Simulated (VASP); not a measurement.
CuO2 (fluorite type):

```
Cu O
1.0
     0.00000    2.46421    2.46421
     2.46421    0.00000    2.46421
     2.46421    2.46421    0.00000
Cu O
1 2
Direct
  0.00000 0.00000 0.00000
  0.25000 0.25000 0.25000
  0.75000 0.75000 0.75000
```

Base run:

```yaml
Program: VASP 6.6.1
Functional: PBE
Potentials_or_basis: VASP PAW PBE potentials, release 64 (Cu, O)
Cutoff: 520 eV
k_mesh: 20 × 20 × 20
Occupations: fermi-dirac, width 0.0612256 eV
Spin: no spin polarisation
```

Its results: band gap on the k mesh zero (an odd number of electrons rules out a gap without spin polarisation); pressure -9.1 GPa.

Problem. The run is repeated on the same cell with these changes: k mesh from 20 × 20 × 20 to 13 × 13 × 13. What comes out?

Solution. Band gap on the k mesh zero (an odd number of electrons rules out a gap without spin polarisation); pressure -8.3 GPa.

Caveats: the cell stands under tension; an odd number of electrons without spin polarisation forces a metal; a magnetic or distorted state may lie lower; semilocal functionals often make such compounds metallic where correlation or magnetic order opens a gap, which also shifts bond lengths.

Timing: of two timed runs behind this (PBE single point; inputs of 3 atoms), the shorter took 33 s of wall time and the longer 1.8 min, on one MPI rank of AMD EPYC 9R45 (Zen 5) or Intel Xeon 6975P-C (Granite Rapids). Launch command: `mpirun -np 1 vasp_std > vasp.out`. The hosts were shared with other jobs.
